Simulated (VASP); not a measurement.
# InGaTe3 (R-3m) in VASP: notebook

The runs below take InGaTe3 through relaxation of cell and atoms, single point, with PBE.

All numbers are computed with VASP 6.6.1; they aren't measurements. Logs are shortened: lines on timing, memory, paths and dates and some standing lists are left out, and cuts for length are marked.

## (1) The cell of the first run

Symmetry: R-3m, No. 166, trigonal system. The conventional cell has a = 6.620 Å, b = 6.620 Å, c = 13.607 Å, α = 90.00°, β = 90.00°, γ = 120.00°. In (site symmetry -3m) has 6 Te at 2.97 Å within 3.9 Å. Ga (site symmetry -3m) has 6 Te at 3.31 Å and 6 In at 4.44 Å within 4.5 Å. Within 3.9 Å of Te (site symmetry 2/m) lie 2 In at 2.97 Å and 2 Ga at 3.31 Å and 4 Te at 3.31 Å.

The cell was generated, and may not be a known phase.

## (2) Relaxation of cell and atoms, PBE

Contents of INCAR:

```
SYSTEM = InGaTe3
ALGO     = Normal         ! electronic algorithm
EDIFF    = 1E-7           ! SCF threshold, eV
EDIFFG   = -0.04          ! ionic threshold
ENCUT    = 600            ! plane-wave cutoff, eV
GGA      = PE             ! functional
IBRION   = 2              ! ionic algorithm
ISIF     = 3              ! what is computed and relaxed
ISMEAR   = 0              ! smearing method
LASPH    = .True.         ! aspherical terms in the spheres
LCHARG   = .False.        ! write CHGCAR
LREAL    = .False.        ! projectors in reciprocal space
LWAVE    = .False.        ! write WAVECAR
NELM     = 80             ! most SCF steps
NSW      = 90             ! ionic steps
PREC     = Accurate       ! precision mode
SIGMA    = 0.1            ! smearing width, eV
```

Contents of KPOINTS:

```
k-points
0
Gamma
  3 3 3
  0 0 0
```

Contents of POSCAR:

```
InGaTe3
1.0
    3.3098073600      1.9109181700      4.5355839600
   -3.3098073600      1.9109181700      4.5355839600
    0.0000000000     -3.8218363500      4.5355839600
In Ga Te
1 1 3
Direct
    0.5000000000      0.5000000000      0.5000000000
    0.0000000000      0.0000000000      0.0000000000
    0.5000000000      0.5000000000      0.0000000000
    0.0000000000      0.5000000000      0.5000000000
    0.5000000000      0.0000000000      0.5000000000
```

Potentials or basis: VASP PAW PBE potentials, release 64 (In_d, Ga_d, Te).

Command:

```bash
$ cat potpaw_PBE.64/In_d/POTCAR potpaw_PBE.64/Ga_d/POTCAR potpaw_PBE.64/Te/POTCAR > POTCAR
$ mpirun -np 1 vasp_std > vasp.out
```

OUTCAR:

```text
SYSTEM = InGaTe3
   EDIFF = 1E-7
   EDIFFG = -0.04
   ENCUT = 600
   GGA = PE
   IBRION = 2
   ISIF = 3
   ISMEAR = 0
   LASPH = .True.
   LREAL = .False.
   NELM = 80
   NSW = 90
   PREC = Accurate

 ion  position               nearest neighbor table
   1  0.500  0.500  0.500-   4 2.97   5 2.97   5 2.97   4 2.97   3 2.97   3 2.97
   2  0.000  0.000  0.000-
   3  0.500  0.500  0.000-   1 2.97   1 2.97   4 3.31   5 3.31   5 3.31   4 3.31
   4  0.000  0.500  0.500-   1 2.97   1 2.97   5 3.31   5 3.31   3 3.31   3 3.31
   5  0.500  0.000  0.500-   1 2.97   1 2.97   4 3.31   4 3.31   3 3.31   3 3.31

  LATTYP: Found a trigonal (rhomboedric) cell.
 ALAT       =     5.9311006458
 COS(alpha) =     0.3771767119

  Lattice vectors:

 A1 = (   3.3098073600,   1.9109181700,   4.5355839600)
 A2 = (  -3.3098073600,   1.9109181700,   4.5355839600)
 A3 = (   0.0000000000,  -3.8218363500,   4.5355839600)

Analysis of symmetry for initial positions (statically):
=====================================================================
 Subroutine PRICEL returns:
 Original cell was already a primitive cell.

 Routine SETGRP: Setting up the symmetry group for a
 trigonal (rhombohedral) supercell.

 Subroutine GETGRP returns: Found 12 space group operations
 (whereof 12 operations were pure point group operations)
 out of a pool of 12 trial point group operations.

The static configuration has the point symmetry D_3d.

Analysis of symmetry for dynamics (positions and initial velocities):
=====================================================================
 Subroutine PRICEL returns:
 Original cell was already a primitive cell.

 Routine SETGRP: Setting up the symmetry group for a
 trigonal (rhombohedral) supercell.

 Subroutine GETGRP returns: Found 12 space group operations
 (whereof 12 operations were pure point group operations)
 out of a pool of 12 trial point group operations.

The dynamic configuration has the point symmetry D_3d.

 Subroutine INISYM returns: Found 12 space group operations
 (whereof 12 operations are pure point group operations),
 and found     1 'primitive' translations

----------------------------------------------------------------------------------------

                                     Primitive cell

  volume of cell :     172.1192

  direct lattice vectors                    reciprocal lattice vectors
     3.309807360  1.910918170  4.535583960     0.151066194  0.087218108  0.073492925
    -3.309807360  1.910918170  4.535583960    -0.151066194  0.087218108  0.073492925
     0.000000000 -3.821836350  4.535583960     0.000000000 -0.174436215  0.073492925
[... 63 lines left out ...]
   ISTART =      0    job   : 0-new  1-cont  2-samecut
   ICHARG =      2    charge: 1-file 2-atom 10-const
   ISPIN  =      1    spin polarized calculation?
   LNONCOLLINEAR =      F non collinear calculations
   LSORBIT =      F    spin-orbit coupling
   LASPH  =      T    aspherical Exc in radial PAW
   ENCUT  =  600.0 eV  44.10 Ry    6.64 a.u.  11.85 11.85 11.85*2*pi/ulx,y,z
   NELM   =     80;   NELMIN=  2; NELMDL= -5     # of ELM steps
   EDIFF  = 0.1E-06   stopping-criterion for ELM
   LREAL  =      F    real-space projection
   EDIFFG = -.4E-01   stopping-criterion for IOM
   NSW    =     90    number of steps for IOM
   IBRION =      2    ionic relax: 0-MD 1-quasi-New 2-CG
   NFREE  =      1    steps in history (QN), initial steepest desc. (CG)
   ISIF   =      3    stress and relaxation
   ISYM   =      2    0-nonsym 1-usesym 2-fastsym
   POTIM  = 0.5000    time-step for ionic-motion
   TEBEG  =    0.0;   TEEND  =   0.0 temperature during run
   PSTRESS=    0.0 pullay stress
   NELECT =      44.0000    total number of electrons
   NUPDOWN=      -1.0000    fix difference up-down
   EMIN   =  10.00;   EMAX   =-10.00  energy-range for DOS
   EFERMI =   0.00;   METHOD = LEGACY
   ISMEAR =     0;   SIGMA  =   0.10  broadening in eV -4-tet -1-fermi 0-gaus
   EFERMI_NEDOS =   21; number of points for ismear=-14 and -15
   IALGO  =     38    algorithm
   IMIX   =      4    mixing-type and parameters
     AMIX     =   0.40;   BMIX     =  1.00
     AMIX_MAG =   1.60;   BMIX_MAG =  1.00
  volume/ion in A,a.u.               =      34.42       232.30
  Fermi-wavevector in a.u.,A,eV,Ry     =   1.039001  1.963427 14.687803  1.079523
  Thomas-Fermi vector in A             =   2.173511
   LORBIT       =      0    0 simple, 1 ext, 2 COOP (PROOUT), +10 PAW based schemes
   GGA     = PE    functional components
   LHFCALC =     F    Hartree Fock is set to
   AEXX    =    0.0000 exact exchange contribution
   IVDW    =     0    specifies the selected vdW correction
   LEPSILON=     F    determine dielectric tensor
   LRPA    =     F    only Hartree local field effects (RPA)
 conjugate gradient relaxation of ions
 non-spin polarized calculation
 Gauss-broadening in eV      SIGMA  =   0.10
  energy-cutoff  :      600.00
  volume of cell :      172.12
 maximum number of plane-waves:      5772
   NGX = 23   NGY = 23   NGZ = 23

--------------------------------------- Ionic step        1  -------------------------------------------

 number of electron      43.9999986 magnetization

 Free energy of the ion-electron system (eV)
  ---------------------------------------------------
  ext. energy  EPLUGINS =         0.00000000
  ---------------------------------------------------
  free energy    TOTEN  =       -13.86223289 eV

  energy without entropy =      -13.83567856  energy(sigma->0) =      -13.84895573

------------------------ aborting loop because EDIFF is reached ----------------------------------------

  FORCE on cell =-STRESS in cart. coord.  units (eV):
  Direction    XX          YY          ZZ          XY          YZ          ZX
  --------------------------------------------------------------------------------------
  -------------------------------------------------------------------------------------
  Total        4.4806724      4.4806724      1.8677220      0.0000000     -0.0000000      0.0000000
  in kB       41.7084934     41.7084935     17.3857545      0.0000000     -0.0000000      0.0000000
  external PRESSURE =      33.6009138 kB  Pullay stress =       0.0000000 kB
[... 182 lines left out ...]
--------------------------------------- Ionic step        6  -------------------------------------------

 number of electron      44.0000001 magnetization

 Free energy of the ion-electron system (eV)
  ---------------------------------------------------
  ext. energy  EPLUGINS =         0.00000000
  ---------------------------------------------------
  free energy    TOTEN  =       -14.04914558 eV

  energy without entropy =      -14.02398452  energy(sigma->0) =      -14.03656505

 E-fermi :   3.8396     XC(G=0):  -8.2606

 val. band max:        3.8213346901   @ k =   0.3333  -0.0000   0.0000
 cond. band min:       3.9236184638   @ k =  -0.3333   0.3333   0.3333
 fundamental gap:      0.1022837737
 Fermi energy:         3.8396039710

 k-point     1 :       0.0000    0.0000    0.0000
  band No.  band energies     occupation
      1     -11.2242      2.00000
      2     -11.1990      2.00000
      3     -11.1990      2.00000
      4     -11.1427      2.00000
      5     -11.1427      2.00000
      6     -11.1067      2.00000
[... 195 lines left out ...]
  FREE ENERGIE OF THE ION-ELECTRON SYSTEM (eV)
  ---------------------------------------------------
  free  energy   TOTEN  =       -14.0491455838 eV

  energy  without entropy=      -14.0239845164  energy(sigma->0) =      -14.03656505

 reached required accuracy - stopping structural energy minimisation
```

CONTCAR:

```text
InGaTe3
   1.00000000000000
     3.4617118896080870    1.9986202913495457    4.5161274781960756
    -3.4617118896080870    1.9986202913495457    4.5161274781960756
     0.0000000000000000   -3.9972405931076693    4.5161274781709153
  In              Ga              Te
     1     1     3
Direct
     0.5000000000000000    0.5000000000000000    0.5000000000000000
     1.0000000000000000    1.0000000000000000    0.0000000000000000
     0.5000000000000000    0.5000000000000000    0.0000000000000000
     0.0000000000000000    0.5000000000000000    0.5000000000000000
     0.5000000000000000    1.0000000000000000    0.5000000000000000

  0.00000000E+00  0.00000000E+00  0.00000000E+00
  0.00000000E+00  0.00000000E+00  0.00000000E+00
  0.00000000E+00  0.00000000E+00  0.00000000E+00
  0.00000000E+00  0.00000000E+00  0.00000000E+00
  0.00000000E+00  0.00000000E+00  0.00000000E+00
```

Wall time 1.9 min (1 thread of Intel Xeon 6975P-C (Granite Rapids), shared host); peak memory 0.36 GiB.

What came out:

```yaml
Free_energy: -14.0491 eV
Relaxed_volume: 37.49 Å³/atom
Relaxed_cell: a = 6.031 Å, b = 6.031 Å, c = 6.031 Å, α = 70.06°, β = 70.06°, γ = 70.06°
Space_group_after_relaxing_to_0.1_Å: R-3m (No. 166)
Energy_gained_by_relaxing: 37.4 meV/atom
Ionic_steps: 6
Pressure_after_relaxing: 0.0 GPa
Band_gap_on_the_k_mesh: zero (bands 22 and 23 overlap by 0.87 eV)
```

Stress tensor (GPa, compression positive):
```
 0.03  0.00  0.00
 0.00  0.03  0.00
 0.00  0.00 -0.15
```

The path:
| step | energy change (eV) | largest force (eV/Å) | pressure (GPa) | volume (Å³) |
| --- | --- | --- | --- | --- |
| 1 | 0.0000 | 0.0000 | 3.36 | 172.12 |
| 2 | -0.1769 | 0.0000 | -0.37 | 190.70 |
| 3 | -0.1786 | 0.0000 | -0.09 | 188.84 |
| 4 | -0.1786 | 0.0000 | -0.14 | 189.19 |
| 5 | -0.1818 | 0.0000 | -0.12 | 188.74 |
| 6 | -0.1869 | 0.0000 | -0.03 | 187.47 |

Final structure:
```yaml
crystal:
  lattice:
    - [3.46171, 1.99862, 4.51613]
    - [-3.46171, 1.99862, 4.51613]
    - [0.00000, -3.99724, 4.51613]
  atoms:
    - { symbol: In, position: [0.50000, 0.50000, 0.50000] }
    - { symbol: Ga, position: [0.00000, 0.00000, 0.00000] }
    - { symbol: Te, position: [0.50000, 0.50000, 0.00000] }
    - { symbol: Te, position: [0.00000, 0.50000, 0.50000] }
    - { symbol: Te, position: [0.50000, 0.00000, 0.50000] }
```

Caveat: the k points lie up to 0.38 Å⁻¹ apart in the final cell, too coarse for converged energies and pressures of a metal; spin-orbit coupling is left out, which moves the levels of the heavy elements.

## (3) Single point, PBE

This run uses another cell than the first one, of 37.96 Å³/atom.

Contents of INCAR:

```
SYSTEM = InGaTe3
ALGO = Normal
EDIFF = 1E-7
ENCUT = 520
GGA = PE
ISIF = 2
ISMEAR = 0
LASPH = .TRUE.
LCHARG = .FALSE.
LREAL = .FALSE.
LWAVE = .FALSE.
NBANDS = 30
NELM = 100
PREC = Accurate
SIGMA = 0.1
```

Contents of KPOINTS:

```
k-points
0
G
  6 6 6
  0 0 0
```

Changes to POSCAR since step 2:

```diff
@@ -2,5 +2,5 @@
 1.0
-    3.3098073600      1.9109181700      4.5355839600
-   -3.3098073600      1.9109181700      4.5355839600
-    0.0000000000     -3.8218363500      4.5355839600
+    3.3524895123      1.9355607224      4.8748847908
+   -3.3524895123      1.9355607224      4.8748847908
+    0.0000000000     -3.8711214448      4.8748847908
 In Ga Te
```

Potentials or basis: VASP PAW PBE potentials, release 64 (In_d, Ga_d, Te).

Command:

```bash
$ cat potpaw_PBE.64/In_d/POTCAR potpaw_PBE.64/Ga_d/POTCAR potpaw_PBE.64/Te/POTCAR > POTCAR
$ mpirun -np 1 vasp_std > vasp.out
```

It took 1.7 min on 1 thread of Intel Xeon 6975P-C (Granite Rapids), shared host; peak memory 0.43 GiB.

The run converged. Its results:

```
Free energy            : -14.3283 eV
Pressure               : 0.0 GPa
Band gap on the k mesh : zero (bands 22 and 23 overlap by 1.52 eV)
```

Levels at points of the mesh, in eV from the Fermi level:
```csv
k point,band 18,band 19,band 20,band 21,band 22,band 23,band 24,band 25,band 26,band 27
"(0.00, 0.00, 0.00)",-3.53,-3.02,-2.03,-2.03,1.02,1.56,1.56,1.97,3.27,3.99
"(0.50, 0.00, 0.00)",-2.56,-2.37,-1.56,-1.39,-0.64,0.12,1.25,1.67,1.71,2.30
"(0.50, 0.50, 0.00)",-2.41,-1.65,-1.52,-0.89,-0.68,0.97,1.38,1.69,1.79,2.25
"(0.50, 0.50, 0.50)",-3.95,-0.95,-0.95,1.08,1.11,1.72,1.72,1.89,1.89,2.08
```

Caveat: spin-orbit coupling is left out, which moves the levels of the heavy elements.

## (4) Relaxation of cell and atoms, PBE

This run uses another cell than the first one, of 37.71 Å³/atom.

Contents of INCAR:

```
SYSTEM = InGaTe3
  PREC = Accurate
  ENCUT = 600
  EDIFF = 1E-7
  ISMEAR = 0
  SIGMA = 0.1
  LREAL = .FALSE.
  LASPH = .TRUE.
  NELM = 80
  ALGO = Normal
  ISIF = 3
  LWAVE = .FALSE.
  LCHARG = .FALSE.
  GGA = PE
  IBRION = 2
  NSW = 100
  EDIFFG = -0.01
```

Contents of KPOINTS:

```
regular mesh
0
G
  6 6 6
  0 0 0
```

Changes to POSCAR since step 3:

```diff
@@ -2,5 +2,5 @@
 1.0
-    3.3524895123      1.9355607224      4.8748847908
-   -3.3524895123      1.9355607224      4.8748847908
-    0.0000000000     -3.8711214448      4.8748847908
+    3.4500900768      1.9919104345      4.5727338663
+   -3.4500900768      1.9919104345      4.5727338663
+    0.0000000000     -3.9838208691      4.5727338663
 In Ga Te
```

Command:

```bash
$ cat potpaw_PBE.64/In_d/POTCAR potpaw_PBE.64/Ga_d/POTCAR potpaw_PBE.64/Te/POTCAR > POTCAR
$ mpirun -np 1 vasp_std > vasp.out
```

Wall time 9.2 min (1 thread of Intel Xeon 6975P-C (Granite Rapids), shared host); peak memory 0.5 GiB.

The run converged. Its results:

| Property | Result |
| --- | --- |
| Free energy | -14.3280 eV |
| Relaxed volume | 37.93 Å³/atom |
| Relaxed cell | a = 6.222 Å, b = 6.222 Å, c = 6.222 Å, α = 65.20°, β = 65.20°, γ = 65.20° |
| Space group after relaxing (to 0.1 Å) | R-3m (No. 166) |
| Energy gained by relaxing | 19.6 meV/atom |
| Ionic steps | 7 |
| Pressure after relaxing | 0.0 GPa |
| Band gap on the k mesh | zero (bands 22 and 23 overlap by 1.52 eV) |

Step by step:
```tsv
step	energy change (eV)	largest force (eV/Å)	pressure (GPa)	volume (Å³)
1	0.0000	0.0000	-0.21	188.55
2	-0.0439	0.0000	0.06	187.15
3	-0.0816	0.0000	0.91	183.70
4	-0.0835	0.0000	0.73	184.36
5	-0.0978	0.0000	-0.01	189.82
6	-0.0978	0.0000	0.03	189.52
7	-0.0979	0.0000	0.00	189.63
```

Final structure:
```xyz
5
Lattice="3.3522 1.9354 4.8716 -3.3522 1.9354 4.8716 0.0000 -3.8707 4.8716" Properties=species:S:1:pos:R:3 pbc="T T T"
In    0.0000    0.0000    7.3074
Ga    0.0000   -3.8707    4.8716
Te    0.0000    1.9354    4.8716
Te   -1.6761   -0.9677    4.8716
Te    1.6761   -0.9677    4.8716
```

Levels at points of the mesh, in eV from the Fermi level:
| k point | band 19 | band 20 | band 21 | band 22 | band 23 | band 24 | band 25 | band 26 |
| --- | --- | --- | --- | --- | --- | --- | --- | --- |
| (0.00, 0.00, 0.00) | -3.03 | -2.03 | -2.03 | 1.02 | 1.56 | 1.56 | 1.97 | 3.26 |
| (0.50, 0.00, 0.00) | -2.38 | -1.56 | -1.39 | -0.64 | 0.12 | 1.25 | 1.67 | 1.71 |
| (0.50, 0.50, 0.00) | -1.65 | -1.52 | -0.90 | -0.68 | 0.98 | 1.38 | 1.69 | 1.79 |
| (0.50, 0.50, 0.50) | -0.96 | -0.96 | 1.08 | 1.10 | 1.72 | 1.72 | 1.89 | 1.89 |

Caveat: spin-orbit coupling is left out, which moves the levels of the heavy elements.

## (5) Summary

| task | cell | k mesh | cutoff (eV) | gap on the mesh (eV) | pressure (GPa) | relaxed volume (Å³/atom) |
| --- | --- | --- | --- | --- | --- | --- |
| relaxation of cell and atoms | relaxed from a = 5.931 Å, angles 67.8°, 5 atoms | 3 × 3 × 3 | 600 | none | 0.0 | 37.49 |
| single point | a = 6.225 Å, angles 65.2°, 5 atoms | 6 × 6 × 6 | 520 | none | 0.0 | - |
| relaxation of cell and atoms | relaxed from a = 6.065 Å, angles 69.3°, 5 atoms | 6 × 6 × 6 | 600 | none | 0.0 | 37.93 |

Alike in all rows: level PBE; potentials or basis VASP PAW PBE potentials, release 64 (In_d, Ga_d, Te); no spin polarisation; smearing gaussian 0.1 eV.

Caveats: some runs use coarse meshes; spin-orbit coupling is left out, which moves the levels of the heavy elements.

Absolute energies hang on the potentials; compare differences alone.

The gap in the log of VASP goes by the Fermi energy; the results here count the filled bands.